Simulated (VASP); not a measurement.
# MgRh (Pm) in VASP: single point with LDA

Aim: the single point of MgRh with LDA.

All numbers are computed with VASP 6.6.1; they aren't measurements. Logs are shortened: lines on timing, memory, paths and dates and some standing lists are left out, and cuts for length are marked.

## Step 1: The cell of the first run

Symmetry: Pm, No. 6, monoclinic system. Conventional cell: a = 3.047 Å, b = 3.047 Å, c = 3.047 Å, α = 90.00°, β = 90.00°, γ = 90.00°. Mg (site symmetry m) has 8 Rh at 2.54 to 2.74 Å and 6 Mg at 3.05 Å within 3.4 Å. Rh (site symmetry m) has 8 Mg at 2.54 to 2.74 Å and 6 Rh at 3.05 Å within 3.4 Å.

## Step 2: Single point, LDA (atoms displaced along a vibrational mode)

The input, INCAR:

```
  ALGO = Fast
  EDIFF = 1E-6
  ENCUT = 520
  GGA = CA
  ISIF = 2
  ISMEAR = 0
  LASPH = True
  LCHARG = False
  LREAL = False
  LWAVE = False
  NBANDS = 16
  NELM = 100
  PREC = Accurate
  SIGMA = 0.15
```

The input, KPOINTS:

```
k-points
0
Gamma
  14 14 14
```

The input, POSCAR:

```
MgRh
1.0
    3.0471359554      0.0000000000      0.0000000000
    0.0000000000      3.0471359554      0.0000000000
    0.0000000000      0.0000000000      3.0471359554
Mg Rh
1 1
Direct
   -0.0367558263      0.0000000000     -0.0091889566
    0.5086812697      0.5000000000      0.5021703174
```

Potentials or basis: VASP PAW LDA potentials, release 64 (Mg, Rh_pv).

On the command line:

```sh
$ cat potpaw_LDA.64/Mg/POTCAR potpaw_LDA.64/Rh_pv/POTCAR > POTCAR
$ mpirun -np 1 vasp_std > vasp.out
```

OUTCAR:

```text
EDIFF = 1E-6
   ENCUT = 520
   GGA = CA
   ISIF = 2
   ISMEAR = 0
   LASPH = True
   LREAL = False
   NELM = 100
   PREC = Accurate

 ion  position               nearest neighbor table
   1  0.963  0.000  0.991-   2 2.54   2 2.54   2 2.58   2 2.58   2 2.70   2 2.70   2 2.74   2 2.74

   2  0.509  0.500  0.502-   1 2.54   1 2.54   1 2.58   1 2.58   1 2.70   1 2.70   1 2.74   1 2.74

  LATTYP: Found a simple cubic cell.
 ALAT       =     3.0471359554

  Lattice vectors:

 A1 = (   3.0471359554,   0.0000000000,   0.0000000000)
 A2 = (   0.0000000000,   3.0471359554,   0.0000000000)
 A3 = (   0.0000000000,   0.0000000000,   3.0471359554)

Analysis of symmetry for initial positions (statically):
=====================================================================
 Subroutine PRICEL returns:
 Original cell was already a primitive cell.

 Routine SETGRP: Setting up the symmetry group for a
 simple cubic supercell.

 Subroutine GETGRP returns: Found  2 space group operations
 (whereof  2 operations were pure point group operations)
 out of a pool of 48 trial point group operations.

The static configuration has the point symmetry C_1h.

Analysis of symmetry for dynamics (positions and initial velocities):
=====================================================================
 Subroutine PRICEL returns:
 Original cell was already a primitive cell.

 Routine SETGRP: Setting up the symmetry group for a
 simple cubic supercell.

 Subroutine GETGRP returns: Found  2 space group operations
 (whereof  2 operations were pure point group operations)
 out of a pool of 48 trial point group operations.

The dynamic configuration has the point symmetry C_1h.

 Subroutine INISYM returns: Found  2 space group operations
 (whereof  2 operations are pure point group operations),
 and found     1 'primitive' translations

----------------------------------------------------------------------------------------

                                     Primitive cell

  volume of cell :      28.2928

  direct lattice vectors                    reciprocal lattice vectors
     3.047135955  0.000000000  0.000000000     0.328177021  0.000000000  0.000000000
     0.000000000  3.047135955  0.000000000     0.000000000  0.328177021  0.000000000
     0.000000000  0.000000000  3.047135955     0.000000000  0.000000000  0.328177021

  length of vectors
[... 80 lines left out ...]
   ENCUT  =  520.0 eV  38.22 Ry    6.18 a.u.   5.67  5.67  5.67*2*pi/ulx,y,z
   NELM   =    100;   NELMIN=  2; NELMDL= -5     # of ELM steps
   EDIFF  = 0.1E-05   stopping-criterion for ELM
   LREAL  =      F    real-space projection
   EDIFFG = 0.1E-04   stopping-criterion for IOM
   NSW    =      0    number of steps for IOM
   IBRION =     -1    ionic relax: 0-MD 1-quasi-New 2-CG
   NFREE  =      0    steps in history (QN), initial steepest desc. (CG)
   ISIF   =      2    stress and relaxation
   ISYM   =      2    0-nonsym 1-usesym 2-fastsym
   POTIM  = 0.5000    time-step for ionic-motion
   TEBEG  =    0.0;   TEEND  =   0.0 temperature during run
   PSTRESS=    0.0 pullay stress
   NELECT =      17.0000    total number of electrons
   NUPDOWN=      -1.0000    fix difference up-down
   EMIN   =  10.00;   EMAX   =-10.00  energy-range for DOS
   EFERMI =   0.00;   METHOD = LEGACY
   ISMEAR =     0;   SIGMA  =   0.15  broadening in eV -4-tet -1-fermi 0-gaus
   EFERMI_NEDOS =   21; number of points for ismear=-14 and -15
   IALGO  =     68    algorithm
   IMIX   =      4    mixing-type and parameters
     AMIX     =   0.40;   BMIX     =  1.00
     AMIX_MAG =   1.60;   BMIX_MAG =  1.00
  volume/ion in A,a.u.               =      14.15        95.46
  Fermi-wavevector in a.u.,A,eV,Ry     =   1.381442  2.610547 25.965111  1.908382
  Thomas-Fermi vector in A             =   2.506226
   LORBIT       =      0    0 simple, 1 ext, 2 COOP (PROOUT), +10 PAW based schemes
   GGA     = CA    functional components
   LHFCALC =     F    Hartree Fock is set to
   AEXX    =    0.0000 exact exchange contribution
   IVDW    =     0    specifies the selected vdW correction
   LEPSILON=     F    determine dielectric tensor
   LRPA    =     F    only Hartree local field effects (RPA)
 non-spin polarized calculation
 RMM-DIIS sequential band-by-band and
 Gauss-broadening in eV      SIGMA  =   0.15
  energy-cutoff  :      520.00
  volume of cell :       28.29
 maximum number of plane-waves:       780
   NGX = 11   NGY = 11   NGZ = 11

 number of electron      17.0000001 magnetization

 Free energy of the ion-electron system (eV)
  ---------------------------------------------------
  ext. energy  EPLUGINS =         0.00000000
  ---------------------------------------------------
  free energy    TOTEN  =       -11.45133687 eV

  energy without entropy =      -11.43787939  energy(sigma->0) =      -11.44460813

 E-fermi :   7.0359     XC(G=0): -12.2440

 val. band max:        7.0265731105   @ k =  -0.4286  -0.2143   0.1429
 cond. band min:       7.0383116571   @ k =   0.0000   0.5000   0.2857
 fundamental gap:      0.0117385466
 Fermi energy:         7.0359208144

 k-point     1 :       0.0000    0.0000    0.0000
  band No.  band energies     occupation
      1     -37.9401      2.00000
      2     -37.9400      2.00000
      3     -37.9335      2.00000
      4      -0.1747      2.00000
      5       3.8936      2.00000
      6       3.9143      2.00000
[... 433 lines left out ...]
      3     -37.9328      2.00000
      4       0.0137      2.00000
      5       3.9728      2.00000
      6       3.9776      2.00000
[... 8 lines left out ...]
     15      25.0229      0.00000
     16      27.0411      0.00000

 [... further k-points ...]

------------------------ aborting loop because EDIFF is reached ----------------------------------------

  FORCE on cell =-STRESS in cart. coord.  units (eV):
  Direction    XX          YY          ZZ          XY          YZ          ZX
  --------------------------------------------------------------------------------------
  -------------------------------------------------------------------------------------
  Total       -0.0111466      0.2019001      0.1878544      0.0000000      0.0000000      0.0896510
  in kB       -0.6312147     11.4332989     10.6379115      0.0000000      0.0000000      5.0768023
  external PRESSURE =       7.1466652 kB  Pullay stress =       0.0000000 kB

 VOLUME and BASIS-vectors are now :
 -----------------------------------------------------------------------------
  energy-cutoff  :      520.00
  volume of cell :       28.29
      direct lattice vectors                 reciprocal lattice vectors
     3.047135955  0.000000000  0.000000000     0.328177021  0.000000000  0.000000000
     0.000000000  3.047135955  0.000000000     0.000000000  0.328177021  0.000000000
     0.000000000  0.000000000  3.047135955     0.000000000  0.000000000  0.328177021

 POSITION                                       TOTAL-FORCE (eV/Angst)
 -----------------------------------------------------------------------------------
      2.93514      0.00000      3.01914         0.866659      0.000000      0.228673
      1.55002      1.52357      1.53018        -0.866659      0.000000     -0.228673
 -----------------------------------------------------------------------------------
    total drift:                                0.000849     -0.000000      0.000148

  FREE ENERGIE OF THE ION-ELECTRON SYSTEM (eV)
  ---------------------------------------------------
  free  energy   TOTEN  =       -11.4513368704 eV

  energy  without entropy=      -11.4378793930  energy(sigma->0) =      -11.44460813
```

OSZICAR:

```text
N       E                     dE             d eps       ncg     rms          rms(c)
DAV:   1     0.123511639092E+03    0.12351E+03   -0.10030E+04 27056   0.103E+03
DAV:   2    -0.982033252525E+01   -0.13333E+03   -0.12657E+03 29152   0.299E+02
DAV:   3    -0.117479296976E+02   -0.19276E+01   -0.19233E+01 31008   0.390E+01
DAV:   4    -0.117590488309E+02   -0.11119E-01   -0.11119E-01 30336   0.304E+00
DAV:   5    -0.117592146991E+02   -0.16587E-03   -0.16587E-03 32096   0.375E-01    0.614E+00
RMM:   6    -0.115419982826E+02    0.21722E+00   -0.89051E-01 26504   0.780E+00    0.181E+00
RMM:   7    -0.114670755506E+02    0.74923E-01   -0.99975E-02 26706   0.253E+00    0.129E+00
RMM:   8    -0.114517171841E+02    0.15358E-01   -0.83134E-03 26228   0.642E-01    0.135E-01
RMM:   9    -0.114513699035E+02    0.34728E-03   -0.81931E-04 28739   0.276E-01    0.556E-02
RMM:  10    -0.114513355862E+02    0.34317E-04   -0.11347E-04 30210   0.108E-01    0.956E-03
RMM:  11    -0.114513370507E+02   -0.14645E-05   -0.28616E-05 34160   0.516E-02    0.860E-03
RMM:  12    -0.114513368704E+02    0.18031E-06   -0.65699E-06 31447   0.264E-02
   1 F= -.11451337E+02 E0= -.11444608E+02  d E =-.134575E-01
```

It took 99 s on 1 thread of Intel Xeon 6975P-C (Granite Rapids), shared host; peak memory 0.44 GiB.

Results:

```yaml
Free_energy: -11.4513 eV
Pressure: 0.7 GPa
Largest_force: 0.896 eV/Å
Band_gap_on_the_k_mesh: zero (an odd number of electrons rules out a gap without spin polarisation)
```

Forces on the atoms (eV/Å):
```
Mg   0.867  0.000  0.229
Rh  -0.867  0.000 -0.229
```

Stress tensor (GPa, compression positive):
```
-0.06  0.00  0.51
 0.00  1.14  0.00
 0.51  0.00  1.06
```

Caveat: the cell differs from its parent crystal (atoms displaced along a vibrational mode).
